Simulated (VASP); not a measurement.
Ir, 2 atoms in the cell. It takes space group Immm (No. 71, orthorhombic). Conventional cell: a = 2.655 Å, b = 2.746 Å, c = 3.912 Å, α = 90.00°, β = 90.00°, γ = 90.00°. Within 3.5 Å of Ir (site symmetry mmm) lie 12 Ir at 2.65 to 2.75 Å.  This cell differs from its parent crystal: uniaxial strain along a: -3.0 %, then relaxed in part.

* Program: VASP 6.6.1
* Task: single point
* Functional: PBE
* Potentials or basis: VASP PAW PBE potentials, release 64 (Ir)
* Cutoff: 520 eV
* k mesh: 18 × 18 × 14
* Occupations: gaussian, width 0.1 eV
* Spin: no spin polarisation
* Dipole correction: no
* Further INCAR settings: ALGO = Fast; EDIFF = 1e-07; NBANDS = 16

Potentials or basis: VASP PAW PBE potentials, release 64 (Ir).

Launch:

```sh
$ cat potpaw_PBE.64/Ir/POTCAR > POTCAR
$ mpirun -np 1 vasp_std > vasp.out
```

Hardware: 1 thread of Intel(R) Xeon(R) Platinum 8488C (Sapphire Rapids), on a shared host.

Problem. How long does it take, and how much memory?

Solution. Wall time 3.4 min on 1 thread of Intel(R) Xeon(R) Platinum 8488C (Sapphire Rapids), with other jobs on the host, peak memory 0.39 GiB. Counts: scf iterations 17, k points 800.
